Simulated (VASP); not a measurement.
# LiPdCl3 (Pm-3m) in VASP: single point with PBE

Aim: the single point of LiPdCl3 with PBE.

Program: VASP 6.6.1. These are calculated values, not measurements. Logs are shortened: lines on timing, memory, paths and dates and some standing lists are left out, and cuts for length are marked.

## (1) The cell of the first run

It takes space group Pm-3m (No. 221, cubic). Conventional cell: a = 4.899 Å, b = 4.899 Å, c = 4.899 Å, α = 90.00°, β = 90.00°, γ = 90.00°. Li (site symmetry m-3m) has 12 Cl at 3.46 Å and 8 Pd at 4.24 Å within 4.6 Å. Within 3.2 Å of Pd (site symmetry m-3m) lie 6 Cl at 2.45 Å. Cl (site symmetry 4/mmm) has 2 Pd at 2.45 Å within 3.2 Å.

## (2) Single point, PBE, collinear spin

File INCAR:

```
SYSTEM = LiPdCl3
ALGO = Normal ; EDIFF = 1E-6
ENCUT = 520 ; GGA = PE
ISIF = 2 ; ISMEAR = 0
ISPIN = 2 ; LASPH = .TRUE.
LCHARG = .FALSE. ; LMAXMIX = 4
LORBIT = 11 ; LREAL = .FALSE.
LWAVE = .FALSE. ; MAGMOM = 0 0.34 0 0 0
NBANDS = 29 ; NELM = 150
PREC = Accurate ; SIGMA = 0.1
```

File KPOINTS:

```
k-points
0
G
  8 8 8
  0 0 0
```

File POSCAR:

```
LiPdCl3
1.0
    4.8994724700      0.0000000000      0.0000000000
    0.0000000000      4.8994724700      0.0000000000
    0.0000000000      0.0000000000      4.8994724700
Li Pd Cl
1 1 3
Direct
    0.5000000000      0.5000000000      0.5000000000
    0.0000000000      0.0000000000      0.0000000000
    0.5000000000      0.0000000000      0.0000000000
    0.0000000000      0.5000000000      0.0000000000
    0.0000000000      0.0000000000      0.5000000000
```

Potentials or basis: VASP PAW PBE potentials, release 64 (Li_sv, Pd, Cl).

Run with:

```sh
$ cat potpaw_PBE.64/Li_sv/POTCAR potpaw_PBE.64/Pd/POTCAR potpaw_PBE.64/Cl/POTCAR > POTCAR
$ mpirun -np 1 vasp_std > vasp.out
```

OUTCAR:

```text
SYSTEM = LiPdCl3
   EDIFF = 1E-6
   ENCUT = 520
   GGA = PE
   ISIF = 2
   ISMEAR = 0
   ISPIN = 2
   LASPH = .TRUE.
   LORBIT = 11
   LREAL = .FALSE.
   NELM = 150
   PREC = Accurate

 ion  position               nearest neighbor table
   1  0.500  0.500  0.500-
   2  0.000  0.000  0.000-   3 2.45   4 2.45   5 2.45   5 2.45   4 2.45   3 2.45
   3  0.500  0.000  0.000-   2 2.45   2 2.45
   4  0.000  0.500  0.000-   2 2.45   2 2.45
   5  0.000  0.000  0.500-   2 2.45   2 2.45

  LATTYP: Found a simple cubic cell.
 ALAT       =     4.8994724700

  Lattice vectors:

 A1 = (   4.8994724700,   0.0000000000,   0.0000000000)
 A2 = (   0.0000000000,   4.8994724700,   0.0000000000)
 A3 = (   0.0000000000,   0.0000000000,   4.8994724700)

Analysis of symmetry for initial positions (statically):
=====================================================================
 Subroutine PRICEL returns:
 Original cell was already a primitive cell.

 Routine SETGRP: Setting up the symmetry group for a
 simple cubic supercell.

 Subroutine GETGRP returns: Found 48 space group operations
 (whereof 48 operations were pure point group operations)
 out of a pool of 48 trial point group operations.

The static configuration has the point symmetry O_h .

Analysis of symmetry for dynamics (positions and initial velocities):
=====================================================================
 Subroutine PRICEL returns:
 Original cell was already a primitive cell.

 Routine SETGRP: Setting up the symmetry group for a
 simple cubic supercell.

 Subroutine GETGRP returns: Found 48 space group operations
 (whereof 48 operations were pure point group operations)
 out of a pool of 48 trial point group operations.

The dynamic configuration has the point symmetry O_h .

Analysis of structural, dynamic, and magnetic symmetry:
=====================================================================
 Subroutine PRICEL returns:
 Original cell was already a primitive cell.

 Routine SETGRP: Setting up the symmetry group for a
 simple cubic supercell.

 Subroutine GETGRP returns: Found 48 space group operations
 (whereof 48 operations were pure point group operations)
 out of a pool of 48 trial point group operations.

The overall configuration has the point symmetry O_h .

 Subroutine INISYM returns: Found 48 space group operations
 (whereof 48 operations are pure point group operations),
 and found     1 'primitive' translations

----------------------------------------------------------------------------------------

                                     Primitive cell

  volume of cell :     117.6110

  direct lattice vectors                    reciprocal lattice vectors
     4.899472470  0.000000000  0.000000000     0.204103606  0.000000000  0.000000000
     0.000000000  4.899472470  0.000000000     0.000000000  0.204103606  0.000000000
     0.000000000  0.000000000  4.899472470     0.000000000  0.000000000  0.204103606

  length of vectors
     4.899472470  4.899472470  4.899472470     0.204103606  0.204103606  0.204103606

  position of ions in fractional coordinates (direct lattice)
     0.500000000  0.500000000  0.500000000
     0.000000000  0.000000000  0.000000000
     0.500000000  0.000000000  0.000000000
     0.000000000  0.500000000  0.000000000
     0.000000000  0.000000000  0.500000000

  ion indices of the primitive-cell ions
   primitive index   ion index
                 1           1
                 2           2
                 3           3
                 4           4
                 5           5

----------------------------------------------------------------------------------------

 KPOINTS: k-points

Automatic generation of k-mesh.
 Grid dimensions read from file:
 generate k-points for:    8    8    8

 Generating k-lattice:

  Cartesian coordinates                     Fractional coordinates (reciprocal lattice)
     0.025512951  0.000000000  0.000000000     0.125000000  0.000000000  0.000000000
     0.000000000  0.025512951  0.000000000     0.000000000  0.125000000  0.000000000
     0.000000000  0.000000000  0.025512951     0.000000000  0.000000000  0.125000000

  Length of vectors
     0.025512951  0.025512951  0.025512951

  Shift w.r.t. Gamma in fractional coordinates (k-lattice)
     0.000000000  0.000000000  0.000000000

 Subroutine IBZKPT returns following result:
 ===========================================

 Found     35 irreducible k-points:

 Following reciprocal coordinates:
            Coordinates               Weight
  0.000000  0.000000  0.000000      1.000000
  0.125000  0.000000  0.000000      6.000000
  0.250000  0.000000  0.000000      6.000000
  0.375000  0.000000  0.000000      6.000000
  0.500000  0.000000  0.000000      3.000000
  0.125000  0.125000  0.000000     12.000000
[... 16 lines left out ...]
  0.375000  0.375000  0.125000     24.000000
  0.500000  0.375000  0.125000     24.000000
 [... further k-points ...]
   k-points           NKPTS =     35   k-points in BZ     NKDIM =     35   number of bands    NBANDS=     29
   number of dos      NEDOS =    301   number of ions     NIONS =      5
   total plane-waves  NPLWV =  46656
   dimension x,y,z NGX =    36 NGY =   36 NGZ =   36
   dimension x,y,z NGXF=    72 NGYF=   72 NGZF=   72
   ions per type =               1   1   3
   NGX,Y,Z   is equivalent  to a cutoff of  12.22, 12.22, 12.22 a.u.
   NGXF,Y,Z  is equivalent  to a cutoff of  24.43, 24.43, 24.43 a.u.
 SYSTEM =  LiPdCl3
   PREC   = accura    normal or accurate (medium, high low for compatibility)
   ISTART =      0    job   : 0-new  1-cont  2-samecut
   ICHARG =      2    charge: 1-file 2-atom 10-const
   ISPIN  =      2    spin polarized calculation?
   LNONCOLLINEAR =      F non collinear calculations
   LSORBIT =      F    spin-orbit coupling
   LASPH  =      T    aspherical Exc in radial PAW
   ENCUT  =  520.0 eV  38.22 Ry    6.18 a.u.   9.11  9.11  9.11*2*pi/ulx,y,z
   NELM   =    150;   NELMIN=  2; NELMDL= -5     # of ELM steps
   EDIFF  = 0.1E-05   stopping-criterion for ELM
   LREAL  =      F    real-space projection
   EDIFFG = 0.1E-04   stopping-criterion for IOM
   NSW    =      0    number of steps for IOM
   IBRION =     -1    ionic relax: 0-MD 1-quasi-New 2-CG
   NFREE  =      0    steps in history (QN), initial steepest desc. (CG)
   ISIF   =      2    stress and relaxation
   ISYM   =      2    0-nonsym 1-usesym 2-fastsym
   POTIM  = 0.5000    time-step for ionic-motion
   TEBEG  =    0.0;   TEEND  =   0.0 temperature during run
   PSTRESS=    0.0 pullay stress
   NELECT =      34.0000    total number of electrons
   NUPDOWN=      -1.0000    fix difference up-down
   EMIN   =  10.00;   EMAX   =-10.00  energy-range for DOS
   EFERMI =   0.00;   METHOD = LEGACY
   ISMEAR =     0;   SIGMA  =   0.10  broadening in eV -4-tet -1-fermi 0-gaus
   EFERMI_NEDOS =   21; number of points for ismear=-14 and -15
   IALGO  =     38    algorithm
   IMIX   =      4    mixing-type and parameters
     AMIX     =   0.40;   BMIX     =  1.00
     AMIX_MAG =   1.60;   BMIX_MAG =  1.00
  volume/ion in A,a.u.               =      23.52       158.74
  Fermi-wavevector in a.u.,A,eV,Ry     =   1.082477  2.045584 15.942700  1.171755
  Thomas-Fermi vector in A             =   2.218519
   LORBIT       =     11    0 simple, 1 ext, 2 COOP (PROOUT), +10 PAW based schemes
   GGA     = PE    functional components
   LHFCALC =     F    Hartree Fock is set to
   AEXX    =    0.0000 exact exchange contribution
   IVDW    =     0    specifies the selected vdW correction
   LEPSILON=     F    determine dielectric tensor
   LRPA    =     F    only Hartree local field effects (RPA)
 spin polarized calculation
 Gauss-broadening in eV      SIGMA  =   0.10
  energy-cutoff  :      520.00
  volume of cell :      117.61
 maximum number of plane-waves:      3184
   NGX = 19   NGY = 19   NGZ = 19

 number of electron      34.0000027 magnetization      -0.0005824

 number of electron      34.0000027 magnetization       0.0003376

 Free energy of the ion-electron system (eV)
  ---------------------------------------------------
  ext. energy  EPLUGINS =         0.00000000
  ---------------------------------------------------
  free energy    TOTEN  =       -16.52234416 eV

  energy without entropy =      -16.51645436  energy(sigma->0) =      -16.51939926

 E-fermi :   2.3054     XC(G=0):  -8.3092

 val. band max:        2.2017895742   @ k =   0.3750   0.1250   0.0000
 cond. band min:       2.3214689436   @ k =   0.5000   0.1250   0.0000
 fundamental gap:      0.1196793693
 Fermi energy:         2.3053959627

 spin component 1

 k-point     1 :       0.0000    0.0000    0.0000
  band No.  band energies     occupation
      1     -45.5734      1.00000
      2     -13.2618      1.00000
      3     -12.4460      1.00000
      4     -12.4460      1.00000
      5      -2.2715      1.00000
      6      -2.2715      1.00000
[... 757 lines left out ...]
     28      12.9469      0.00000
     29      13.4036      0.00000

 [... further k-points ...]

 spin component 2

 k-point     1 :       0.0000    0.0000    0.0000
  band No.  band energies     occupation
      1     -45.5734      1.00000
      2     -13.2618      1.00000
      3     -12.4459      1.00000
      4     -12.4459      1.00000
      5      -2.2714      1.00000
      6      -2.2714      1.00000
[... 757 lines left out ...]
     28      12.9469      0.00000
     29      13.4059      0.00000

 [... further k-points ...]
[... 5 lines left out ...]
  --------------------------------------------------------------------------------------
  -------------------------------------------------------------------------------------
  Total       -0.0740049     -0.0740049     -0.0740049     -0.0000000      0.0000000     -0.0000000
  in kB       -1.0081451     -1.0081451     -1.0081451     -0.0000000      0.0000000     -0.0000000
  external PRESSURE =      -1.0081451 kB  Pullay stress =       0.0000000 kB

 VOLUME and BASIS-vectors are now :
 -----------------------------------------------------------------------------
  energy-cutoff  :      520.00
  volume of cell :      117.61
      direct lattice vectors                 reciprocal lattice vectors
     4.899472470  0.000000000  0.000000000     0.204103606  0.000000000  0.000000000
     0.000000000  4.899472470  0.000000000     0.000000000  0.204103606  0.000000000
     0.000000000  0.000000000  4.899472470     0.000000000  0.000000000  0.204103606

 POSITION                                       TOTAL-FORCE (eV/Angst)
 -----------------------------------------------------------------------------------
      2.44974      2.44974      2.44974         0.000000      0.000000      0.000000
      0.00000      0.00000      0.00000         0.000000      0.000000      0.000000
      2.44974      0.00000      0.00000         0.000000      0.000000      0.000000
      0.00000      2.44974      0.00000         0.000000      0.000000      0.000000
      0.00000      0.00000      2.44974         0.000000      0.000000      0.000000
 -----------------------------------------------------------------------------------
    total drift:                                0.000000      0.000000     -0.000000

  FREE ENERGIE OF THE ION-ELECTRON SYSTEM (eV)
  ---------------------------------------------------
  free  energy   TOTEN  =       -16.5223441601 eV

  energy  without entropy=      -16.5164543613  energy(sigma->0) =      -16.51939926

 total charge

# of ion       s       p       d       tot
------------------------------------------
    1        1.986   0.006   0.000   1.992
    2        0.358   0.418   8.478   9.255
    3        1.604   3.484   0.000   5.088
    4        1.604   3.484   0.000   5.088
    5        1.604   3.484   0.000   5.088
--------------------------------------------------
tot          7.157  10.876   8.478  26.510

 magnetization (x)

# of ion       s       p       d       tot
------------------------------------------
    1       -0.000   0.000   0.000  -0.000
    2        0.000   0.000   0.000   0.000
    3        0.000   0.000   0.000   0.000
    4        0.000   0.000   0.000   0.000
    5        0.000   0.000   0.000   0.000
--------------------------------------------------
tot          0.000   0.000   0.000   0.000
```

It took 96 s on 1 thread of Intel Xeon 8481C, shared host; peak memory 0.35 GiB.

Results:

```
Free energy                                           : -16.5223 eV
Band gap on the k mesh                                : zero (filled and empty bands overlap)
Net moment                                            : 0.00 μB per cell
Valence electrons inside the program's atomic spheres : Li 1.99; Pd 9.26; Cl 5.09
```

Caveat: the cutoff is under 1.25 times the usual one of these potentials, so pressure, stress and relaxed cells hold a basis-set (Pulay) error.

The gap in the log of VASP goes by the Fermi energy; the results here count the filled bands.